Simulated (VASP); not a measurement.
# InSe2 (P2_1/m) in VASP: single point with PBEsol

Aim: the single point of InSe2 with PBEsol.

All numbers are computed with VASP 6.6.1; they aren't measurements. Logs are shortened: lines on timing, memory, paths and dates and some standing lists are left out, and cuts for length are marked.

**1. The cell of the first run**

The structure is monoclinic, space group P2_1/m (No. 11). The conventional cell has a = 3.833 Å, b = 3.833 Å, c = 9.341 Å, α = 90.00°, β = 90.00°, γ = 90.00°. Within 3.9 Å of In (site symmetry m) lie 9 Se at 2.79 to 3.37 Å and 4 In at 3.83 Å. Within 4.0 Å of Se (site symmetry m) lie 5 In at 2.79 to 3.16 Å and 12 Se at 3.68 to 3.94 Å. Within 3.5 Å of Se (site symmetry m) lie 4 Se at 2.68 to 2.75 Å and 4 In at 3.34 to 3.37 Å.

**2. Single point, PBEsol (atoms displaced along a vibrational mode)**

The input, INCAR:

```
SYSTEM = InSe2
PREC = Accurate
ENCUT = 520
EDIFF = 1E-6
ISMEAR = 0
SIGMA = 0.15
LREAL = .FALSE.
LASPH = .TRUE.
NELM = 100
ALGO = Normal
ISIF = 2
LWAVE = .FALSE.
LCHARG = .FALSE.
GGA = PS
NBANDS = 34
```

The input, KPOINTS:

```
Automatic mesh
0
G
  12 12 6
  0 0 0
```

The input, POSCAR:

```
InSe2
1.0
    3.8327851473      0.0000000000      0.0000000000
    0.0000000000      3.8327851473      0.0000000000
    0.0000000000      0.0000000000      9.3405131992
In Se
2 4
Direct
    0.0001892107      0.5000000000      0.7051148767
    0.4998107893      0.0000000000      0.2948851233
    0.0000555391      0.5000000000      0.3669879178
    0.4999444609      0.0000000000      0.6330120822
    0.0065226719      0.0000000000      0.0000000000
    0.4934773281      0.5000000000      0.0000000000
```

Potentials or basis: VASP PAW PBE potentials, release 64 (In_d, Se).

Command:

```
$ cat potpaw_PBE.64/In_d/POTCAR potpaw_PBE.64/Se/POTCAR > POTCAR
$ mpirun -np 1 vasp_std > vasp.out
```

OUTCAR:

```text
SYSTEM = InSe2
   PREC = Accurate
   ENCUT = 520
   EDIFF = 1E-6
   ISMEAR = 0
   LREAL = .FALSE.
   LASPH = .TRUE.
   NELM = 100
   ISIF = 2
   GGA = PS

 ion  position               nearest neighbor table
   1  0.000  0.500  0.705-   4 2.79   4 2.79   4 2.79   4 2.79   3 3.16   6 3.34   5 3.36   5 3.36
                             6 3.37
   2  0.500  0.000  0.295-   3 2.79   3 2.79   3 2.79   3 2.79   4 3.16   5 3.34   6 3.36   6 3.36
                             5 3.37
   3  0.000  0.500  0.367-   2 2.79   2 2.79   2 2.79   2 2.79   1 3.16
   4  0.500  0.000  0.633-   1 2.79   1 2.79   1 2.79   1 2.79   2 3.16
   5  0.007  0.000  0.000-   6 2.68   6 2.68   6 2.75   6 2.75   2 3.34   1 3.36   1 3.36   2 3.37

   6  0.493  0.500  0.000-   5 2.68   5 2.68   5 2.75   5 2.75   1 3.34   2 3.36   2 3.36   1 3.37

  LATTYP: Found a simple tetragonal cell.
 ALAT       =     3.8327851473
 C/A-ratio  =     2.4370041211

  Lattice vectors:

 A1 = (   3.8327851473,   0.0000000000,   0.0000000000)
 A2 = (   0.0000000000,   3.8327851473,   0.0000000000)
 A3 = (   0.0000000000,   0.0000000000,   9.3405131992)

Analysis of symmetry for initial positions (statically):
=====================================================================
 Subroutine PRICEL returns:
 Original cell was already a primitive cell.

 Routine SETGRP: Setting up the symmetry group for a
 simple tetragonal supercell.

 Subroutine GETGRP returns: Found  4 space group operations
 (whereof  2 operations were pure point group operations)
 out of a pool of 16 trial point group operations.

The static configuration has the point symmetry C_1h.
 The point group associated with its full space group is C_2h.

Analysis of symmetry for dynamics (positions and initial velocities):
=====================================================================
 Subroutine PRICEL returns:
 Original cell was already a primitive cell.

 Routine SETGRP: Setting up the symmetry group for a
 simple tetragonal supercell.

 Subroutine GETGRP returns: Found  4 space group operations
 (whereof  2 operations were pure point group operations)
 out of a pool of 16 trial point group operations.

The dynamic configuration has the point symmetry C_1h.
 The point group associated with its full space group is C_2h.

 Subroutine INISYM returns: Found  4 space group operations
 (whereof  2 operations are pure point group operations),
 and found     1 'primitive' translations

[... 104 lines left out ...]
   EDIFFG = 0.1E-04   stopping-criterion for IOM
   NSW    =      0    number of steps for IOM
   IBRION =     -1    ionic relax: 0-MD 1-quasi-New 2-CG
   NFREE  =      0    steps in history (QN), initial steepest desc. (CG)
   ISIF   =      2    stress and relaxation
   ISYM   =      2    0-nonsym 1-usesym 2-fastsym
   POTIM  = 0.5000    time-step for ionic-motion
   TEBEG  =    0.0;   TEEND  =   0.0 temperature during run
   PSTRESS=    0.0 pullay stress
   NELECT =      50.0000    total number of electrons
   NUPDOWN=      -1.0000    fix difference up-down
   EMIN   =  10.00;   EMAX   =-10.00  energy-range for DOS
   EFERMI =   0.00;   METHOD = LEGACY
   ISMEAR =     0;   SIGMA  =   0.15  broadening in eV -4-tet -1-fermi 0-gaus
   EFERMI_NEDOS =   21; number of points for ismear=-14 and -15
   IALGO  =     38    algorithm
   IMIX   =      4    mixing-type and parameters
     AMIX     =   0.40;   BMIX     =  1.00
     AMIX_MAG =   1.60;   BMIX_MAG =  1.00
  volume/ion in A,a.u.               =      22.87       154.33
  Fermi-wavevector in a.u.,A,eV,Ry     =   1.169315  2.209685 18.603220  1.367298
  Thomas-Fermi vector in A             =   2.305790
   LORBIT       =      0    0 simple, 1 ext, 2 COOP (PROOUT), +10 PAW based schemes
   GGA     = PS    functional components
   LHFCALC =     F    Hartree Fock is set to
   AEXX    =    0.0000 exact exchange contribution
   IVDW    =     0    specifies the selected vdW correction
   LEPSILON=     F    determine dielectric tensor
   LRPA    =     F    only Hartree local field effects (RPA)
 non-spin polarized calculation
 Gauss-broadening in eV      SIGMA  =   0.15
  energy-cutoff  :      520.00
  volume of cell :      137.21
 maximum number of plane-waves:      3724
 NGX is ok and might be reduce to    30
   NGX = 15   NGY = 15   NGZ = 35

 number of electron      49.9999983 magnetization

 Free energy of the ion-electron system (eV)
  ---------------------------------------------------
  ext. energy  EPLUGINS =         0.00000000
  ---------------------------------------------------
  free energy    TOTEN  =       -22.75758810 eV

  energy without entropy =      -22.74157737  energy(sigma->0) =      -22.74958274

 E-fermi :   5.5252     XC(G=0): -10.3356

 val. band max:        5.5221494350   @ k =  -0.2500   0.4167   0.1667
 cond. band min:       5.5306623552   @ k =   0.2500  -0.4167   0.1667
 fundamental gap:      0.0085129201
 Fermi energy:         5.5252286240

 k-point     1 :       0.0000    0.0000    0.0000
  band No.  band energies     occupation
      1      -9.9028      2.00000
      2      -9.0870      2.00000
      3      -9.0224      2.00000
      4      -8.8230      2.00000
      5      -8.8180      2.00000
      6      -8.7651      2.00000
[... 877 lines left out ...]
     33      11.3687      0.00000
     34      11.3687      0.00000

 [... further k-points ...]

------------------------ aborting loop because EDIFF is reached ----------------------------------------

  FORCE on cell =-STRESS in cart. coord.  units (eV):
  Direction    XX          YY          ZZ          XY          YZ          ZX
  --------------------------------------------------------------------------------------
  -------------------------------------------------------------------------------------
  Total       -0.0719710     -0.0770293      0.1102534      0.0000000      0.0000000      0.0530761
  in kB       -0.8403657     -0.8994287      1.2873685      0.0000000      0.0000000      0.6197409
  external PRESSURE =      -0.1508086 kB  Pullay stress =       0.0000000 kB

 VOLUME and BASIS-vectors are now :
 -----------------------------------------------------------------------------
  energy-cutoff  :      520.00
  volume of cell :      137.21
      direct lattice vectors                 reciprocal lattice vectors
     3.832785147  0.000000000  0.000000000     0.260906876  0.000000000  0.000000000
     0.000000000  3.832785147  0.000000000     0.000000000  0.260906876  0.000000000
     0.000000000  0.000000000  9.340513199     0.000000000  0.000000000  0.107060499

 POSITION                                       TOTAL-FORCE (eV/Angst)
 -----------------------------------------------------------------------------------
      0.00073      1.91639      6.58613        -0.011366      0.000000     -0.018424
      1.91567      0.00000      2.75438         0.011366      0.000000      0.018424
      0.00021      1.91639      3.42786        -0.002289      0.000000     -0.015247
      1.91618      0.00000      5.91266         0.002289      0.000000      0.015247
      0.02500      0.00000      0.00000        -0.269784      0.000000      0.000474
      1.89139      1.91639      0.00000         0.269784      0.000000     -0.000474
 -----------------------------------------------------------------------------------
    total drift:                                0.000000      0.000000     -0.000000

  FREE ENERGIE OF THE ION-ELECTRON SYSTEM (eV)
  ---------------------------------------------------
  free  energy   TOTEN  =       -22.7575881043 eV

  energy  without entropy=      -22.7415773745  energy(sigma->0) =      -22.74958274
```

stdout:

```text
POSCAR found type information on POSCAR InSe
 POSCAR found :  2 types and       6 ions
 scaLAPACK will be used
 -----------------------------------------------------------------------------
|                                                                             |
|                                                                             |
|     You enforced a specific xc type in the INCAR file but a different       |
|     I HOPE YOU KNOW WHAT YOU ARE DOING!                                     |
|                                                                             |
 -----------------------------------------------------------------------------

 LDA part: xc-table for (Slater+PW92), standard interpolation
 POSCAR, INCAR and KPOINTS ok, starting setup
 FFT: planning ... GRIDC
 FFT: planning ... GRID_SOFT
 FFT: planning ... GRID
 WAVECAR not read
 entering main loop
```

Run time: 9.7 min. Hardware: 1 thread of AMD EPYC 9R45 (Zen 5), shared host; peak memory 0.95 GiB.

What came out:

| Quantity | Value |
| --- | --- |
| Free energy | -22.7576 eV |
| Pressure | 0.0 GPa |
| Largest force | 0.270 eV/Å |
| Band gap on the k mesh | zero (bands 25 and 26 overlap by 2.23 eV) |

Forces in eV/Å, atoms in the order of the input:
```
In  -0.011  0.000 -0.018
In   0.011  0.000  0.018
Se  -0.002  0.000 -0.015
Se   0.002  0.000  0.015
Se  -0.270  0.000  0.000
Se   0.270  0.000  0.000
```

Stress tensor (GPa, compression positive):
```
-0.08  0.00  0.06
 0.00 -0.09  0.00
 0.06  0.00  0.13
```

Caveat: the cell differs from its parent crystal (atoms displaced along a vibrational mode); the PAW data sets were made with another functional, which shifts forces and pressure a little; spin-orbit coupling is left out, which moves the levels of the heavy elements.
